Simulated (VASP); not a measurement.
Wanted: the native input for a VASP 6.6.1 run.

| Item | Value |
| --- | --- |
| Task | single point |
| Functional | PBE |
| Potentials or basis | VASP PAW PBE potentials, release 64 (Al, As, Ga_d) |
| Cutoff | 520 eV |
| k mesh | 2 × 2 × 4 |
| Occupations | fermi-dirac, width 0.052 eV |
| Spin | no spin polarisation |
| Dipole correction | no |
| Further INCAR settings | LREAL = Auto; ALGO = Normal; EDIFF = 1e-06; NBANDS = 66 |

The structure of AlGaAs2 lies in POSCAR:

```
AlGaAs2
1.0
    7.4934525735      0.0000000000      0.0000000000
    0.0000000000      7.4934525735      0.0000000000
    0.0000000000      0.0000000000      5.2999953602
Al As Ga
4 8 4
Direct
    0.0008735626     -0.0051356834     -0.0018641526
    0.0073230596      0.4871985195      0.0295609693
    0.5037930064      0.0116659176     -0.0197154890
    0.5041565237      0.4899022132      0.0062649111
   -0.0301587283      0.0140598741      0.4977983603
    0.2402988452      0.2573804239      0.0177371853
   -0.0251197960      0.5062683673      0.4955279810
    0.2312059739      0.7493528444     -0.0117888782
    0.4994808419     -0.0008627532      0.4854526891
    0.7573232691      0.2375230887      0.0101024617
    0.5086902149      0.5063747268      0.4696519206
    0.7719848686      0.7427593550     -0.0040645319
    0.2613807161      0.2706649545      0.5136308270
    0.2361554948      0.7462848327      0.4940987344
    0.7501823685      0.2418325841      0.5154110172
    0.7592645639      0.7638557719      0.4992111917
```

These files were run (other wordings do the same):

INCAR

```
SYSTEM = AlGaAs2
PREC = Accurate
ENCUT = 520
EDIFF = 1E-6
ISMEAR = -1
SIGMA = 0.052
LREAL = Auto
LASPH = .TRUE.
NELM = 100
ALGO = Normal
ISIF = 2
LWAVE = .FALSE.
LCHARG = .FALSE.
GGA = PE
NBANDS = 66
```

KPOINTS

```
Automatic mesh
0
G
  2 2 4
  0 0 0
```

Potentials or basis: VASP PAW PBE potentials, release 64 (Al, As, Ga_d).

Launch:

```sh
$ cat potpaw_PBE.64/Al/POTCAR potpaw_PBE.64/As/POTCAR potpaw_PBE.64/Ga_d/POTCAR > POTCAR
$ mpirun -np 1 vasp_std > vasp.out
```

It gave:

- Pressure: 4.4 GPa
- Largest force: 1.345 eV/Å
- Band gap on the k mesh: zero (bands 52 and 53 overlap by 0.34 eV)

Caveat: the k points lie up to 0.42 Å⁻¹ apart; the atoms stand as in a frame of molecular dynamics; semilocal functionals underestimate gaps, and a narrow one can read as zero; forces of over 1 eV/Å act on the atoms, so gaps and moduli don't describe the material at rest.

Wall time 3.9 min on 1 thread of AMD EPYC 9R14 (Zen 4), with other jobs on the host, peak memory 0.39 GiB.
